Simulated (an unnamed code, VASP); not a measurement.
## InGaN in VASP and in the unnamed code

```
CELL_PARAMETERS angstrom
4.57981 0.00000 0.00000
-2.28990 3.96623 0.00000
0.00000 0.00000 3.09517
ATOMIC_POSITIONS crystal
In 0.33333 0.66667 0.50000
Ga 0.00000 0.00000 0.50000
N 0.66667 0.33333 0.00000
```

Change from the starting cell: species swapped into the CaCuGe type (P-6m2, No. 187).

Alike in both runs: functional PBE; k mesh 6 × 6 × 6; occupations gaussian, width 0.1 eV; collinear spin.

The unnamed code relaxed the structure, and its values are those at the end. VASP's run is a single point on that final structure, the one shown.

```csv
,VASP,unnamed code
version,VASP 6.6.1,unnamed code
potentials or method,"VASP PAW PBE potentials, release 64 (In_d, Ga_d, N)","scalar-relativistic, plane waves, PAW"
plane-wave cutoff (eV),520,420
valence electrons in the cell,31,31
```

```tsv
	VASP	unnamed code	unnamed code less VASP
gap on the k mesh at the Fermi level (eV)	none	none	-
pressure (GPa)	0.0	0.0	-0.01
net moment per atom (μB)	0.34	0.34	0.000
size of the moment on the site where the two differ most (μB)	0.84	1.17	+0.329
```

Site moments also hang on the region over which each program counts them. A gap of «none» marks a metal or a gap that the smearing closes.

Cost of the runs:

- unnamed code: 70 s of wall time on 1 thread of an Intel Xeon at 2.5 GHz (Skylake/Cascade Lake), started by `dft run input.yaml --threads 1 --pin off --max-ram 2560MiB --backend cpu --events-out ev --progress --plain --runs-dir out`.

Each run was timed once on a shared host, so it is rough. The unnamed code's time covers its whole relaxation, of 4 steps. The unnamed code was a development build.
